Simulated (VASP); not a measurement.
MgO: single point with LDA

MgO:

```
CELL_PARAMETERS angstrom
0.00000 2.04706 2.04706
2.04706 0.00000 2.04706
2.04706 2.04706 0.00000
ATOMIC_POSITIONS crystal
Mg 0.00000 0.00000 0.00000
O 0.50000 0.50000 0.50000
```

```
Program             : VASP 6.6.1
Task                : single point
Functional          : LDA
Potentials or basis : VASP PAW LDA potentials, release 64 (Mg_sv, O)
Cutoff              : 840 eV
k mesh              : 10 × 10 × 10
Occupations         : gaussian, width 0.01 eV
Spin                : no spin polarisation
```

```
Pressure               : 9.8 GPa
Band gap on the k mesh : 5.54 eV
```

Levels at points of the mesh, in eV from the valence-band top:
```tsv
k point	band 4	band 5	band 6	band 7	band 8	band 9	band 10	band 11	band 12	band 13
(0.00, 0.00, 0.00)	-38.52	-17.45	0.00	0.00	0.00	5.54	15.99	15.99	15.99	20.25
(0.50, 0.00, 0.00)	-38.53	-15.82	-5.08	-0.77	-0.77	8.29	13.38	16.89	16.89	21.93
(0.50, 0.50, 0.00)	-38.56	-15.58	-4.48	-1.49	-1.49	8.97	10.68	13.81	19.96	19.96
```

Wall time 18 s on 1 thread of Intel(R) Xeon(R) Platinum 8259CL CPU @ 2.50GHz (Skylake/Cascade Lake) (shared host), peak memory 0.14 GiB.

Caveat: the cell stands under pressure.
